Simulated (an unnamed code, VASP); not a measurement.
One calculation of Na, two programs

The input INCAR:

```
  PREC = Accurate
  ENCUT = 520
  EDIFF = 1E-7
  ISMEAR = 0
  SIGMA = 0.1
  LREAL = False
  LASPH = True
  NELM = 60
  ALGO = Fast
  ISIF = 2
  LWAVE = False
  LCHARG = False
  GGA = PS
  NBANDS = 54
```

File KPOINTS:

```
regular mesh
0
Gamma
  3 3 3
```

Contents of POSCAR:

```
Na
1.0
    4.3063170215      2.4862532916      7.3440023585
   -4.3063170215      2.4862532916      7.3440023585
    0.0000000000     -4.9725065831      7.3440023585
Na
12
Direct
    0.0101900000      0.6536100000      0.0101900000
    0.0101900000      0.0101900000      0.6536100000
    0.6536100000      0.0101900000      0.0101900000
    0.9898100000      0.3463900000      0.9898100000
    0.3463900000      0.9898100000      0.9898100000
    0.9898100000      0.9898100000      0.3463900000
    0.2211800000      0.6306000000      0.2211800000
    0.2211800000      0.2211800000      0.6306000000
    0.6306000000      0.2211800000      0.2211800000
    0.7788200000      0.3694000000      0.7788200000
    0.3694000000      0.7788200000      0.7788200000
    0.7788200000      0.7788200000      0.3694000000
```

Input for the unnamed code:

```yaml
crystal:
  lattice:
    - [4.3063170215, 2.4862532916, 7.3440023585]
    - [-4.3063170215, 2.4862532916, 7.3440023585]
    - [0.0, -4.9725065831, 7.3440023585]
  atoms:
    - { symbol: Na, position: [0.01019, 0.65361, 0.01019] }
    - { symbol: Na, position: [0.01019, 0.01019, 0.65361] }
    - { symbol: Na, position: [0.65361, 0.01019, 0.01019] }
    - { symbol: Na, position: [0.98981, 0.34639, 0.98981] }
    - { symbol: Na, position: [0.34639, 0.98981, 0.98981] }
    - { symbol: Na, position: [0.98981, 0.98981, 0.34639] }
    - { symbol: Na, position: [0.22118, 0.6306, 0.22118] }
    - { symbol: Na, position: [0.22118, 0.22118, 0.6306] }
    - { symbol: Na, position: [0.6306, 0.22118, 0.22118] }
    - { symbol: Na, position: [0.77882, 0.3694, 0.77882] }
    - { symbol: Na, position: [0.3694, 0.77882, 0.77882] }
    - { symbol: Na, position: [0.77882, 0.77882, 0.3694] }
basis:
  ecutwfc: 420
kpoints:
  mp_grid: { grid: [3, 3, 3] }
hamiltonian:
  xc: pbesol
scf:
  occupations: { method: gaussian, width: 0.1 }
  lower_state_search: "off"
output:
  forces: true
  stress: true
  eigenvalues: true
```

Alike in both runs: task single point; functional PBEsol; k mesh 3 × 3 × 3; occupations gaussian, width 0.1 eV; no spin polarisation.

```csv
,VASP,unnamed code
version,VASP 6.6.1,unnamed code
potentials or method,"VASP PAW PBE potentials, release 64 (Na_pv)","scalar-relativistic, plane waves, PAW"
plane-wave cutoff (eV),520,420
valence electrons in the cell,84,108
```

|  | VASP | unnamed code | unnamed code less VASP |
| --- | --- | --- | --- |
| gap on the k mesh at the Fermi level (eV) | none | none | - |
| pressure (GPa) | 2.0 | 2.0 | +0.01 |
| traceless stress, the component that is largest in VASP (GPa) | 0.19 | 0.19 | 0.000 |
| rms of the force components (eV/Å) | 0.269 | 0.268 | -0.0009 |

VASP's potentials were made for PBE, not for PBEsol. Atom by atom the forces differ by 0.001 eV/Å (rms over components). A gap of «none» marks a metal or a gap that the smearing closes. VASP's potentials hold 84 valence electrons a cell and the unnamed code's 108, so a difference there can come from the potentials and not from the codes.
